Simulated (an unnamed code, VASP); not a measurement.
NaTlTe2 in VASP and in the unnamed code

```
Na Te Tl
1.0
     4.72549    0.00000    0.00000
     0.00000    4.72549    0.00000
     0.00000    0.00000    7.56852
Na Te Tl
1 2 1
Direct
  0.00000 0.00000 0.00000
  0.00000 0.50000 0.26857
  0.50000 0.00000 0.73143
  0.50000 0.50000 0.50000
```

Alike in both runs: task single point; functional r2SCAN; k mesh 4 × 4 × 4; occupations fermi-dirac, width 0.02 eV; no spin polarisation.

|  | VASP | unnamed code |
| --- | --- | --- |
| version | VASP 6.6.1 | unnamed code |
| potentials or method | VASP PAW PBE potentials, release 64 (Na_pv, Te, Tl_d) | plane waves, PAW |
| plane-wave cutoff (eV) | 520 | 500 |
| valence electrons in the cell | 32 | 54 |

VASP gave:

```
pressure (GPa)                     : -1.3
rms of the force components (eV/Å) : 0.068
```

Q: What did the unnamed code give for the same quantities?

A: Pressure (GPa): -1.2; rms of the force components (eV/Å): 0.072.

VASP's potentials were made for PBE, not for r2SCAN. With one functional, cell and mesh, what is left measures potentials, basis and numerics. VASP's potentials hold 32 valence electrons a cell and the unnamed code's 54, so a difference there can come from the potentials and not from the codes.

Neither program's run includes spin-orbit coupling.

Time and hardware:

|  | VASP | unnamed code |
| --- | --- | --- |
| wall time | not given | 7.5 s |
| run on | 1 core | 2 threads |
| processor | virtual AMD Turin | Arm Neoverse V2 |
| launch command | `mpirun -np 1 vasp_std > vasp.out` | `dft run input.yaml --threads 2 --pin off --max-ram 2764MiB --backend cpu --events-out ev --progress --plain --runs-dir out` |

Each run was timed once on a shared host, so it is rough. A run may also have computed things that aren't shown. The unnamed code was a development build.
